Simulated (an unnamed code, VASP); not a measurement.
**AlN: VASP beside the unnamed code**

Contents of INCAR:

```
ALGO = Normal ; EDIFF = 1E-6
ENCUT = 520 ; GGA = PS
ISIF = 2 ; ISMEAR = 0
LASPH = T ; LCHARG = F
LREAL = F ; LWAVE = F
NBANDS = 26 ; NELM = 60
PREC = Accurate ; SIGMA = 0.05
```

The input KPOINTS:

```
k-points
0
Gamma
  6 6 6
```

The input POSCAR:

```
AlN
1.0
    4.3771405283      0.0000000000      0.0000000000
    0.0000000000     -4.3771405283      0.0000000000
    0.0000000000      0.0000000000     -4.3771405283
Al N
4 4
Direct
   -0.0610641494      0.0863577483     -0.0610641494
    0.5000000000      0.5000000000      0.0000000000
    0.5000000000      0.0000000000      0.5000000000
    0.0000000000      0.5000000000      0.5000000000
    0.7500000000      0.7500000000      0.7500000000
    0.2500000000      0.2500000000      0.7500000000
    0.2500000000      0.7500000000      0.2500000000
    0.7500000000      0.2500000000      0.2500000000
```

Input for the unnamed code:

```yaml
crystal:
  lattice:
    - [4.3771405283, 0.0, 0.0]
    - [0.0, -4.3771405283, 0.0]
    - [0.0, 0.0, -4.3771405283]
  atoms:
    - { symbol: Al, position: [-0.0610641494, 0.0863577483, -0.0610641494] }
    - { symbol: Al, position: [0.5, 0.5, 0.0] }
    - { symbol: Al, position: [0.5, 0.0, 0.5] }
    - { symbol: Al, position: [0.0, 0.5, 0.5] }
    - { symbol: "N", position: [0.75, 0.75, 0.75] }
    - { symbol: "N", position: [0.25, 0.25, 0.75] }
    - { symbol: "N", position: [0.25, 0.75, 0.25] }
    - { symbol: "N", position: [0.75, 0.25, 0.25] }
basis:
  ecutwfc: 420
kpoints:
  mp_grid: { grid: [6, 6, 6] }
hamiltonian:
  xc: pbesol
  pseudopotentials: { kind: paw, paw: { folder: soft_1 } }
scf:
  occupations: { method: gaussian, width: 0.05 }
output:
  forces: true
  stress: true
  eigenvalues: true
```

Alike in both runs: task single point; functional PBEsol; k mesh 6 × 6 × 6; occupations gaussian, width 0.05 eV; no spin polarisation.

```csv
,VASP,unnamed code
version,VASP 6.6.1,unnamed code
potentials or method,"VASP PAW PBE potentials, release 64 (Al, N)","scalar-relativistic, plane waves, PAW"
plane-wave cutoff (eV),520,420
valence electrons in the cell,32,32
```

```csv
,VASP,unnamed code,unnamed code less VASP
gap on the k mesh at the Fermi level (eV),none,none,-
pressure (GPa),5.2,5.1,-0.08
"traceless stress, the component that is largest in VASP (GPa)",3.65,3.56,-0.088
rms of the force components (eV/Å),1.665,1.661,-0.0042
```

VASP's potentials were made for PBE, not for PBEsol, and the unnamed code warns of the same on its side. Atom by atom the forces differ by 0.012 eV/Å (rms over components). A gap of «none» marks a metal or a gap that the smearing closes. The functional is the same, so the differences come from potentials, cutoffs and numerics.

Time and hardware:

- unnamed code: 14 s of wall time on 2 threads of an Intel Xeon at 2.5 GHz (Skylake/Cascade Lake), started by `dft run input.yaml --threads 2 --pin off --max-ram 4096MiB --backend cpu --events-out ev --progress --plain --runs-dir out`.

Each run was timed once on a host shared with other jobs, which can slow it. A run may also have computed things that aren't shown. The unnamed code was a development build. These times show the scale of the cost.
